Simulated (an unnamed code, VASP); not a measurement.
# MnSb in VASP and in the unnamed code

```
Mn Sb
1.0
     4.13000    0.00000    0.00000
    -2.06500    3.57668    0.00000
     0.00000    0.00000    5.80000
Mn Sb
2 2
Direct
  0.00000 0.00000 0.00000
  0.00000 0.00000 0.50000
  0.33333 0.66667 0.25000
  0.66667 0.33333 0.75000
```

Alike in both runs: task electric field gradients; functional PBE; k mesh 9 × 9 × 6; occupations fermi-dirac, width 0.08 eV; collinear spin.

```csv
,VASP,unnamed code
version,VASP 6.6.1,unnamed code
potentials or method,"VASP PAW PBE potentials, release 64 (Mn_pv, Sb), cutoff 520 eV","all-electron PAW with datasets made for the crystal, scalar-relativistic"
```

The unnamed code gave:

```
pressure (GPa)                                                : -2.9
traceless stress, the component that is largest in VASP (GPa) : -1.14
net moment per atom (μB)                                      : 1.66
size of the moment on the site where the two differ most (μB) : 3.41
size of Vzz on the site where it differs most (V/Å²)          : 44.9
```

Which values does VASP return?

Pressure (GPa): -3.0; traceless stress, the component that is largest in VASP (GPa): -1.11; net moment per atom (μB): 1.66; size of the moment on the site where the two differ most (μB): 3.38; size of Vzz on the site where it differs most (V/Å²): 40.6.

Site moments also hang on the region over which each program counts them. The unnamed code ran all-electron here, and VASP with PAW potentials.

Spin-orbit coupling is off throughout.
